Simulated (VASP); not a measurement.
**Ni: single point with r2SCAN**

The system is Ni.

```xyz
1
Lattice="0.0000 1.7331 1.7331 1.7331 0.0000 1.7331 1.7331 1.7331 0.0000" Properties=species:S:1:pos:R:3 pbc="T T T"
Ni    0.0000    0.0000    0.0000
```

```
Program                : VASP 6.6.1
Task                   : single point
Functional             : r2SCAN
Potentials or basis    : VASP PAW PBE potentials, release 64 (Ni)
Cutoff                 : 520 eV
k mesh                 : 15 × 15 × 15
Occupations            : methfessel-paxton, width 0.1 eV
Spin                   : no spin polarisation
Dipole correction      : no
Further INCAR settings : ALGO = Normal; EDIFF = 1e-06; NBANDS = 11
```

```json
{"Pressure": "-0.1 GPa", "Band gap on the k mesh": "zero (bands 5 and 6 overlap by 1.12 eV)"}
```

Levels at points of the mesh, in eV from the Fermi level:
```
           k point  band 1  band 2  band 3  band 4  band 5  band 6  band 7  band 8  band 9  band 10
(0.00, 0.00, 0.00)   -9.46   -1.98   -1.98   -1.98   -0.87   -0.87   25.16   29.84   29.84    29.84
```

It took 24 s on 1 thread of Intel(R) Xeon(R) 6975P-C (Granite Rapids), on a shared host, peak memory 0.12 GiB.

Caveat: the PAW data sets were made with another functional, which shifts forces and pressure a little; the run has no spin polarisation. Spin polarisation is off, so any magnetic state and its effect on volume and gap are missing.
